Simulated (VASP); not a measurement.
# InAs in VASP: relaxation of the atoms with PBEsol

Aim: the relaxation of the atoms of InAs with PBEsol.

All numbers are computed with VASP 6.6.1; they aren't measurements. Logs are shortened: lines on timing, memory, paths and dates and some standing lists are left out, and cuts for length are marked.

## 1. The cell of the first run

The cell holds a slab with vacuum, 6 atoms: a = 4.304 Å, b = 4.304 Å, c = 24.908 Å, α = 90.00°, β = 90.00°, γ = 120.00°.

## 2. Relaxation of the atoms, PBEsol

INCAR reads:

```
SYSTEM = InAs
PREC     = Accurate       ! precision mode
ENCUT    = 520            ! plane-wave cutoff, eV
EDIFF    = 1E-7           ! SCF threshold, eV
ISMEAR   = 0              ! smearing method
SIGMA    = 0.1            ! smearing width, eV
LREAL    = .FALSE.        ! projectors in reciprocal space
LASPH    = .TRUE.         ! aspherical terms in the spheres
NELM     = 80             ! most SCF steps
ALGO     = Fast           ! electronic algorithm
ISIF     = 2              ! what is computed and relaxed
LWAVE    = .FALSE.        ! write WAVECAR
LCHARG   = .FALSE.        ! write CHGCAR
LDIPOL   = .TRUE.       
IDIPOL   = 3            
DIPOL    = 0.5 0.5 0.500
GGA      = PS             ! functional
IBRION   = 2              ! ionic algorithm
NSW      = 90             ! ionic steps
EDIFFG   = -0.03          ! ionic threshold
```

KPOINTS reads:

```
Automatic mesh
0
G
  9 9 1
  0 0 0
```

POSCAR reads:

```
InAs
1.0
    4.3044884349      0.0000000000      0.0000000000
   -2.1522442175      3.7277963350      0.0000000000
    0.0000000000      0.0000000000     24.9078502020
As In
3 3
Selective dynamics
Direct
    0.0000000000      0.0000000000      0.3412578738  F F F
    0.3333333333      0.6666666667      0.4823619860  F F F
    0.6666666667      0.3333333333      0.6234660982  T T T
    0.3333333333      0.6666666667      0.3765339018  F F F
    0.6666666667      0.3333333333      0.5176380140  T T T
    0.0000000000      0.0000000000      0.6587421262  T T T
```

Potentials or basis: VASP PAW PBE potentials, release 64 (As, In_d).

On the command line:

```console
$ cat potpaw_PBE.64/As/POTCAR potpaw_PBE.64/In_d/POTCAR > POTCAR
$ mpirun -np 1 vasp_std > vasp.out
```

OUTCAR:

```text
SYSTEM = InAs
   PREC = Accurate
   ENCUT = 520
   EDIFF = 1E-7
   ISMEAR = 0
   LREAL = .FALSE.
   LASPH = .TRUE.
   NELM = 80
   ISIF = 2
   GGA = PS
   IBRION = 2
   NSW = 90
   EDIFFG = -0.03

 ion  position               nearest neighbor table
   1  0.000  0.000  0.341-   4 2.64   4 2.64   4 2.64
   2  0.333  0.667  0.482-   5 2.64   5 2.64   5 2.64   4 2.64
   3  0.667  0.333  0.623-   6 2.64   6 2.64   6 2.64   5 2.64
   4  0.333  0.667  0.377-   1 2.64   1 2.64   1 2.64   2 2.64
   5  0.667  0.333  0.518-   2 2.64   2 2.64   2 2.64   3 2.64
   6  0.000  0.000  0.659-   3 2.64   3 2.64   3 2.64

  LATTYP: Found a hexagonal cell.
 ALAT       =     4.3044884349
 C/A-ratio  =     5.7864832439

  Lattice vectors:

 A1 = (   4.3044884349,   0.0000000000,   0.0000000000)
 A2 = (  -2.1522442175,   3.7277963350,   0.0000000000)
 A3 = (   0.0000000000,   0.0000000000,  24.9078502020)

Analysis of symmetry for initial positions (statically):
=====================================================================
 Subroutine PRICEL returns:
 Original cell was already a primitive cell.

 Routine SETGRP: Setting up the symmetry group for a
 hexagonal supercell.

 Subroutine GETGRP returns: Found  6 space group operations
 (whereof  6 operations were pure point group operations)
 out of a pool of 24 trial point group operations.

The static configuration has the point symmetry C_3v.

Analysis of symmetry for dynamics (positions and initial velocities):
=====================================================================
 Subroutine PRICEL returns:
 Original cell was already a primitive cell.

 Routine SETGRP: Setting up the symmetry group for a
 hexagonal supercell.

 Subroutine GETGRP returns: Found  6 space group operations
 (whereof  6 operations were pure point group operations)
 out of a pool of 24 trial point group operations.

The dynamic configuration has the point symmetry C_3v.

Analysis of constrained symmetry for selective dynamics:
=====================================================================
 Subroutine PRICEL returns:
 Original cell was already a primitive cell.

 Routine SETGRP: Setting up the symmetry group for a
 hexagonal supercell.

 Subroutine GETGRP returns: Found  6 space group operations
 (whereof  6 operations were pure point group operations)
 out of a pool of 24 trial point group operations.

The constrained configuration has the point symmetry C_3v.

 Subroutine INISYM returns: Found  6 space group operations
 (whereof  6 operations are pure point group operations),
 and found     1 'primitive' translations

----------------------------------------------------------------------------------------

                                     Primitive cell

  volume of cell :     399.6777

  direct lattice vectors                    reciprocal lattice vectors
     4.304488435  0.000000000  0.000000000     0.232315643  0.134127499  0.000000000
    -2.152244217  3.727796335  0.000000000     0.000000000  0.268254998  0.000000000
     0.000000000  0.000000000 24.907850202     0.000000000  0.000000000  0.040147985

  length of vectors
     4.304488435  4.304488435 24.907850202     0.268254998  0.268254998  0.040147985

  position of ions in fractional coordinates (direct lattice)
     0.000000000  0.000000000  0.341257874
     0.333333333  0.666666667  0.482361986
     0.666666667  0.333333333  0.623466098
     0.333333333  0.666666667  0.376533902
     0.666666667  0.333333333  0.517638014
     0.000000000  0.000000000  0.658742126

  ion indices of the primitive-cell ions
   primitive index   ion index
                 1           1
                 2           2
                 3           3
                 4           4
                 5           5
                 6           6

----------------------------------------------------------------------------------------

 KPOINTS: Automatic mesh

Automatic generation of k-mesh.
 Grid dimensions read from file:
 generate k-points for:    9    9    1

 Generating k-lattice:

  Cartesian coordinates                     Fractional coordinates (reciprocal lattice)
     0.025812849  0.014903055  0.000000000     0.111111111 -0.000000000  0.000000000
     0.000000000  0.029806111  0.000000000     0.000000000  0.111111111  0.000000000
     0.000000000  0.000000000  0.040147985     0.000000000  0.000000000  1.000000000

  Length of vectors
     0.029806111  0.029806111  0.040147985

  Shift w.r.t. Gamma in fractional coordinates (k-lattice)
     0.000000000  0.000000000  0.000000000

 Subroutine IBZKPT returns following result:
 ===========================================

 Found     12 irreducible k-points:

 Following reciprocal coordinates:
            Coordinates               Weight
  0.000000  0.000000  0.000000      1.000000
  0.111111  0.000000  0.000000      6.000000
  0.222222  0.000000  0.000000      6.000000
  0.333333  0.000000  0.000000      6.000000
  0.444444  0.000000  0.000000      6.000000
  0.111111  0.111111  0.000000      6.000000
  0.222222  0.111111  0.000000     12.000000
  0.333333  0.111111  0.000000     12.000000
  0.444444  0.111111  0.000000      6.000000
  0.222222  0.222222  0.000000      6.000000
  0.333333  0.222222  0.000000     12.000000
  0.333333  0.333333  0.000000      2.000000
   k-points           NKPTS =     12   k-points in BZ     NKDIM =     12   number of bands    NBANDS=     32
   number of dos      NEDOS =    301   number of ions     NIONS =      6
   total plane-waves  NPLWV = 196608
   dimension x,y,z NGX =    32 NGY =   32 NGZ =  192
   dimension x,y,z NGXF=    64 NGYF=   64 NGZF=  384
   ions per type =               3   3
   NGX,Y,Z   is equivalent  to a cutoff of  12.36, 12.36, 12.81 a.u.
   NGXF,Y,Z  is equivalent  to a cutoff of  24.72, 24.72, 25.63 a.u.
 SYSTEM =  InAs
   PREC   = accura    normal or accurate (medium, high low for compatibility)
   ISTART =      0    job   : 0-new  1-cont  2-samecut
   ICHARG =      2    charge: 1-file 2-atom 10-const
   ISPIN  =      1    spin polarized calculation?
   LNONCOLLINEAR =      F non collinear calculations
   LSORBIT =      F    spin-orbit coupling
   LASPH  =      T    aspherical Exc in radial PAW
   ENCUT  =  520.0 eV  38.22 Ry    6.18 a.u.   8.00  8.00 46.31*2*pi/ulx,y,z
   NELM   =     80;   NELMIN=  2; NELMDL= -5     # of ELM steps
   EDIFF  = 0.1E-06   stopping-criterion for ELM
   LREAL  =      F    real-space projection
   EDIFFG = -.3E-01   stopping-criterion for IOM
   NSW    =     90    number of steps for IOM
   IBRION =      2    ionic relax: 0-MD 1-quasi-New 2-CG
   NFREE  =      1    steps in history (QN), initial steepest desc. (CG)
   ISIF   =      2    stress and relaxation
   ISYM   =      2    0-nonsym 1-usesym 2-fastsym
   POTIM  = 0.5000    time-step for ionic-motion
   TEBEG  =    0.0;   TEEND  =   0.0 temperature during run
   PSTRESS=    0.0 pullay stress
   NELECT =      54.0000    total number of electrons
   NUPDOWN=      -1.0000    fix difference up-down
   EMIN   =  10.00;   EMAX   =-10.00  energy-range for DOS
   EFERMI =   0.00;   METHOD = LEGACY
   ISMEAR =     0;   SIGMA  =   0.10  broadening in eV -4-tet -1-fermi 0-gaus
   EFERMI_NEDOS =   21; number of points for ismear=-14 and -15
   IALGO  =     68    algorithm
   IMIX   =      4    mixing-type and parameters
     AMIX     =   0.40;   BMIX     =  1.00
     AMIX_MAG =   1.60;   BMIX_MAG =  1.00
  volume/ion in A,a.u.               =      66.61       449.53
  Fermi-wavevector in a.u.,A,eV,Ry     =   0.840045  1.587456  9.601309  0.705676
  Thomas-Fermi vector in A             =   1.954363
   LORBIT       =      0    0 simple, 1 ext, 2 COOP (PROOUT), +10 PAW based schemes
   GGA     = PS    functional components
   LHFCALC =     F    Hartree Fock is set to
   AEXX    =    0.0000 exact exchange contribution
   IVDW    =     0    specifies the selected vdW correction
   LEPSILON=     F    determine dielectric tensor
   LRPA    =     F    only Hartree local field effects (RPA)
 conjugate gradient relaxation of ions
 non-spin polarized calculation
 RMM-DIIS sequential band-by-band and
 Gauss-broadening in eV      SIGMA  =   0.10
  energy-cutoff  :      520.00
  volume of cell :      399.68
 maximum number of plane-waves:     10808
   NGX = 17   NGY = 17   NGZ = 93

 dipolmoment           0.000000      0.000000      0.025455 electrons x Angstroem

--------------------------------------- Ionic step        1  -------------------------------------------

 number of electron      53.9999997 magnetization

 Free energy of the ion-electron system (eV)
  ---------------------------------------------------
  ext. energy  EPLUGINS =         0.00000000
  ---------------------------------------------------
  free energy    TOTEN  =       -23.56586349 eV

  energy without entropy =      -23.54782545  energy(sigma->0) =      -23.55684447

------------------------ aborting loop because EDIFF is reached ----------------------------------------

  FORCE on cell =-STRESS in cart. coord.  units (eV):
  Direction    XX          YY          ZZ          XY          YZ          ZX
  --------------------------------------------------------------------------------------
  -------------------------------------------------------------------------------------
  Total       -0.7300536     -0.7300536      1.7008848      0.0000000     -0.0000000      0.0000000
  in kB       -2.9265462     -2.9265462      6.8182906      0.0000000     -0.0000000      0.0000000
  external PRESSURE =       0.3217327 kB  Pullay stress =       0.0000000 kB
[... 227 lines left out ...]
--------------------------------------- Ionic step        7  -------------------------------------------

 number of electron      54.0000007 magnetization

 dipolmoment           0.000000      0.000000     -0.204573 electrons x Angstroem

 Free energy of the ion-electron system (eV)
  ---------------------------------------------------
  ext. energy  EPLUGINS =         0.00000000
  ---------------------------------------------------
  free energy    TOTEN  =       -23.60393967 eV

  energy without entropy =      -23.58750752  energy(sigma->0) =      -23.59572359

 E-fermi :  -0.6885     XC(G=0):  -4.4018

 val. band max:       -0.7451858345   @ k =   0.0000   0.0000   0.0000
 cond. band min:      -0.6750960517   @ k =   0.1111   0.0000   0.0000
 fundamental gap:      0.0700897829
 Fermi energy:        -0.6885319491

 k-point     1 :       0.0000    0.0000    0.0000
  band No.  band energies     occupation
      1     -15.9699      2.00000
      2     -15.8917      2.00000
      3     -15.8917      2.00000
      4     -15.8007      2.00000
      5     -15.8007      2.00000
      6     -15.4723      2.00000
[... 409 lines left out ...]
     31       3.1259      0.00000
     32       3.2893      0.00000

------------------------ aborting loop because EDIFF is reached ----------------------------------------

 vacuum level on the upper side and lower side of the slab       (xc-potential included)        -1.138         1.097

  FORCE on cell =-STRESS in cart. coord.  units (eV):
  Direction    XX          YY          ZZ          XY          YZ          ZX
  --------------------------------------------------------------------------------------
  -------------------------------------------------------------------------------------
  Total       -0.0437870     -0.0437870      1.0193304      0.0000000      0.0000000     -0.0000000
  in kB       -0.1755278     -0.1755278      4.0861620      0.0000000      0.0000000     -0.0000000
  external PRESSURE =       1.2450355 kB  Pullay stress =       0.0000000 kB
[... 21 lines left out ...]
  FREE ENERGIE OF THE ION-ELECTRON SYSTEM (eV)
  ---------------------------------------------------
  free  energy   TOTEN  =       -23.6039396714 eV

  energy  without entropy=      -23.5875075173  energy(sigma->0) =      -23.59572359

 reached required accuracy - stopping structural energy minimisation

 vacuum level on the upper side and lower side of the slab         2.618         4.916
```

Wall time 32 min (1 thread of Oxide Virtual Turin-like, shared host); peak memory 0.56 GiB.

Results:

```yaml
Free_energy: -23.6039 eV
Energy_gained_by_relaxing: 6.3 meV/atom
Ionic_steps: 7
Band_gap_on_the_k_mesh: zero (bands 27 and 28 overlap by 0.16 eV)
```

Step by step:
```
step  energy change (eV)  largest force on free atoms (eV/Å)  pressure (GPa)
   1              0.0000                              0.6307            0.03
   2             -0.0269                              0.3058            0.05
   3             -0.0376                              0.0567            0.11
   4             -0.0377                              0.0537            0.11
   5             -0.0376                              0.0511            0.11
   6             -0.0379                              0.0392            0.12
   7             -0.0381                              0.0273            0.12
```

Final structure:
```xyz
6
Lattice="4.3045 0.0000 0.0000 -2.1522 3.7278 0.0000 0.0000 0.0000 24.9079" Properties=species:S:1:pos:R:3 pbc="T T T"
As    0.0000    0.0000    8.5000
As    0.0000    2.4852   12.0146
As    2.1522    1.2426   15.6022
In    0.0000    2.4852    9.3786
In    2.1522    1.2426   12.8354
In   -2.1522    3.7278   16.3747
```

Caveat: the PAW data sets were made with another functional, which shifts forces and pressure a little; spin-orbit coupling is left out, which moves the levels of the heavy elements.

The gap in the log of VASP goes by the Fermi energy; the results here count the filled bands.